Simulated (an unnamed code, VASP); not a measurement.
One calculation of Be2Hg, two programs

```
Be Hg
1.0
    -2.09406    2.09406    2.53919
     2.09406   -2.09406    2.53919
     2.09406    2.09406   -2.53919
Be Hg
2 1
Direct
  0.75000 0.25000 0.50000
  0.25000 0.75000 0.50000
  0.00000 0.00000 0.00000
```

Alike in both runs: functional PBE; k mesh 16 × 16 × 16; occupations gaussian, width 0.1 eV; no spin polarisation.

The unnamed code relaxed the structure, and its values are those at the end. VASP's run is a single point on that final structure, the one shown.

|  | VASP | unnamed code |
| --- | --- | --- |
| version | VASP 6.6.1 | unnamed code |
| potentials or method | VASP PAW PBE potentials, release 64 (Be, Hg) | scalar-relativistic, plane waves, PAW |
| plane-wave cutoff (eV) | 520 | 420 |
| valence electrons in the cell | 16 | 24 |

```csv
,VASP,unnamed code,unnamed code less VASP
gap on the k mesh at the Fermi level (eV),none,none,-
pressure (GPa),0.2,0.0,-0.20
```

A gap of «none» marks a metal or a gap that the smearing closes. VASP's potentials hold 16 valence electrons a cell and the unnamed code's 24, so a difference there can come from the potentials and not from the codes.

Neither program's run includes spin-orbit coupling.

Cost of the runs:

- unnamed code: 60 s of wall time on 1 thread of an Arm Neoverse V2, started by `dft run input.yaml --threads 1 --pin off --max-ram 2560MiB --backend cpu --events-out ev --progress --plain --runs-dir out`.

Each run was timed once on a host shared with other jobs, which can slow it. The unnamed code's time covers its whole relaxation, of 6 steps. The unnamed code was a development build.
